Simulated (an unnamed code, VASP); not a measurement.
One calculation of Zr3SiO, two programs

```
CELL_PARAMETERS angstrom
4.21800 0.00000 0.00000
0.00000 4.21800 0.00000
0.00000 0.00000 4.21800
ATOMIC_POSITIONS crystal
Zr 0.00000 0.50000 0.50000
Zr 0.50000 0.00000 0.50000
Zr 0.50000 0.50000 0.00000
Si 0.50000 0.50000 0.50000
O 0.00000 0.00000 0.00000
```

Change from the starting cell: species swapped into the YBRh3 type (Pm-3m, No. 221).

Alike in both runs: task relaxation of cell and atoms; functional PBE; k mesh 4 × 4 × 4; occupations gaussian, width 0.1 eV; no spin polarisation.

```csv
,VASP,unnamed code
version,VASP 6.6.1,unnamed code
potentials or method,"VASP PAW PBE potentials, release 64 (Zr_sv, Si, O), cutoff 600 eV","scalar-relativistic, plane waves, PAW"
valence electrons in the cell,46,46
```

The unnamed code gave:

| Item | Value |
| --- | --- |
| gap on the k mesh at the Fermi level, each at its own relaxed structure (eV) | none |
| relaxed volume (Å³/atom) | 23.88 |
| relaxed cell length with the largest relative difference (Å) | 4.924 |

Problem. Which values does VASP return?

Solution. gap on the k mesh at the Fermi level, each at its own relaxed structure (eV): none; relaxed volume (Å³/atom): 23.71; relaxed cell length with the largest relative difference (Å): 4.912.

A gap of «none» marks a metal or a gap that the smearing closes.

The k mesh is coarse, so the values compare programs but aren't converged. Noted on VASP's run: the volume moved by over 15 %.

How long it took:

- unnamed code: 20 s of wall time on 1 thread of an Arm Neoverse V1, started by `dft run input.yaml --threads 1 --pin off --max-ram 2560MiB --backend cpu --events-out ev --progress --plain --runs-dir out`.

Each time is that of a single run on a shared host, so it is rough. The unnamed code's time covers its whole relaxation, of 10 steps. The unnamed code was a development build. These times show the scale of the cost.
